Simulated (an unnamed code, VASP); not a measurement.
Ir in VASP and in the unnamed code

The input INCAR:

```
SYSTEM = Ir
PREC = Accurate ; ENCUT = 500
EDIFF = 1E-6 ; ISMEAR = -1
SIGMA = 0.1 ; LREAL = .False.
LASPH = .True. ; NELM = 120
ALGO = Normal ; ISIF = 2
LWAVE = .False. ; LCHARG = .True.
LELF = .True. ; LVHAR = .True.
NBANDS = 10 ; GGA_COMPAT = .False.
```

KPOINTS

```
regular mesh
0
Gamma
  23 23 23
  0 0 0
```

Contents of POSCAR:

```
Ir
1.0
    0.0000000000      1.9311758117      1.9311758117
    1.9311758117      0.0000000000      1.9311758117
    1.9311758117      1.9311758117      0.0000000000
Ir
1
Direct
    0.0000000000      0.0000000000      0.0000000000
```

Input for the unnamed code:

```yaml
crystal:
  lattice:
    - [0.0, 1.9311758118, 1.9311758118]
    - [1.9311758118, 0.0, 1.9311758118]
    - [1.9311758118, 1.9311758118, 0.0]
  atoms:
    - { symbol: Ir, position: [0.0, 0.0, 0.0] }
hamiltonian:
  xc: lda
  pseudopotentials:
    kind: paw
    paw:
      Ir: "pseudopotentials/Ir.paw"
basis:
  ecutwfc: 420
  fft_grid_basis: typed
kpoints:
  mp_grid: { grid: [23, 23, 23], shift: [0, 0, 0] }
magnetization:
  spin_polarized: false
scf:
  occupations: { method: fermi_dirac, width: 0.1 }
output:
  stress: true
```

Alike in both runs: task single point; functional LDA; k mesh 23 × 23 × 23; occupations fermi-dirac, width 0.1 eV; no spin polarisation.

```csv
,VASP,unnamed code
version,VASP 6.6.1,unnamed code
potentials or method,"VASP PAW LDA potentials, release 64 (Ir), cutoff 500 eV","plane waves (420 eV) with PAW, scalar-relativistic"
valence electrons in the cell,9,17
```

VASP gave:

| Item | Value |
| --- | --- |
| pressure (GPa) | -12.4 |

Problem. Which values does the unnamed code return?

Solution. Pressure (GPa): -14.5.

LDA's correlation is that of Perdew and Zunger in VASP and of Perdew and Wang (1992) in the unnamed code. VASP's potentials hold 9 valence electrons a cell and the unnamed code's 17, so a difference there can come from the potentials and not from the codes.

Spin-orbit coupling is off throughout.
